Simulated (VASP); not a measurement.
Here is a VASP 6.6.1 calculation.

File INCAR:

```
SYSTEM = SiNi2
PREC     = Accurate       ! precision mode
ENCUT    = 600            ! plane-wave cutoff, eV
EDIFF    = 1E-7           ! SCF threshold, eV
ISMEAR   = 0              ! smearing method
SIGMA    = 0.1            ! smearing width, eV
LREAL    = .False.        ! projectors in reciprocal space
LASPH    = .True.         ! aspherical terms in the spheres
NELM     = 120            ! most SCF steps
ALGO     = Normal         ! electronic algorithm
ISIF     = 4              ! what is computed and relaxed
LWAVE    = .False.        ! write WAVECAR
LCHARG   = .False.        ! write CHGCAR
IBRION   = 2              ! ionic algorithm
NSW      = 50             ! ionic steps
EDIFFG   = -0.01          ! ionic threshold
GGA_COMPAT= .False.      
NELMIN   = 4
```

KPOINTS

```
regular mesh
0
Gamma
  12 12 8
  0 0 0
```

File POSCAR:

```
SiNi2
1.0
    3.8704523374     -0.0000000029      0.0000000000
   -1.9352261662      3.3519100498      0.0000000000
    0.0000000000      0.0000000000      4.9205904738
Si Ni
2 4
Direct
    0.6666666667      0.3333333333      0.2500000000
    0.3333333333      0.6666666667      0.7500000000
    0.3333333333      0.6666666667      0.2500000000
    0.6666666667      0.3333333333      0.7500000000
    0.0000000000      0.0000000000      0.5000000000
    0.0000000000      0.0000000000      0.0000000000
```

Potentials or basis: VASP PAW LDA potentials, release 64 (Si, Ni).

Launch:

```sh
$ cat potpaw_LDA.64/Si/POTCAR potpaw_LDA.64/Ni/POTCAR > POTCAR
$ mpirun -np 1 vasp_std > vasp.out
```

Question: Predict the band gap on the k mesh.

Answer: Zero (bands 24 and 25 overlap by 3.36 eV).

Step by step:
```
step  energy change (eV)  largest force (eV/Å)  pressure (GPa)  volume (Å³)
   1              0.0000                0.0000           -6.51        63.84
   2             -0.0002                0.0000           -6.47        63.84
```

Spin polarisation is off, so any magnetic state and its effect on volume and gap are missing.

The LDA cell relaxation behind this (6 atoms in its input) took 6.8 min of wall time on one MPI rank of virtual AMD Turin. The host was shared, so the time is rough.
